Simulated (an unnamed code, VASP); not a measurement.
# Mn: VASP beside the unnamed code

```
Mn
1.0
    -1.90115    1.90115    1.90115
     1.90115   -1.90115    1.90115
     1.90115    1.90115   -1.90115
Mn
1
Direct
  0.00000 0.00000 0.00000
```

Alike in both runs: task relaxation of cell and atoms; functional r2SCAN; k mesh 8 × 8 × 8; occupations gaussian, width 0.1 eV; collinear spin.

|  | VASP | unnamed code |
| --- | --- | --- |
| version | VASP 6.6.1 | unnamed code |
| potentials or method | VASP PAW PBE potentials, release 64 (Mn_pv), cutoff 600 eV | scalar-relativistic, plane waves, PAW |
| valence electrons in the cell | 13 | 15 |

|  | VASP | unnamed code | unnamed code less VASP |
| --- | --- | --- | --- |
| gap on the k mesh at the Fermi level, each at its own relaxed structure (eV) | none | none | - |
| net moment per atom (μB) | 3.81 | 3.81 | 0.000 |
| size of the moment on the site where the two differ most (μB) | 3.80 | 3.82 | +0.020 |
| relaxed volume (Å³/atom) | 15.66 | 15.61 | -0.047 |
| relaxed cell length with the largest relative difference (Å) | 2.730 | 2.727 | -0.0027 |

VASP's potentials were made for PBE, not for r2SCAN. Site moments also hang on the region over which each program counts them. A gap of «none» marks a metal or a gap that the smearing closes. VASP's potentials hold 13 valence electrons a cell and the unnamed code's 15, so a difference there can come from the potentials and not from the codes. The unnamed code's warnings: given moment on shells.

Noted on VASP's run: the volume moved by over 15 %.

How long it took:

- unnamed code: 65 s of wall time on 1 thread of an Arm Neoverse N1, started by `dft run input.yaml --threads 1 --pin off --max-ram 1331MiB --backend cpu --events-out ev --progress --plain --runs-dir out`.

Each run was timed once on a host shared with other jobs, which can slow it. The unnamed code's time covers its whole relaxation, of 9 steps. The unnamed code was a development build.
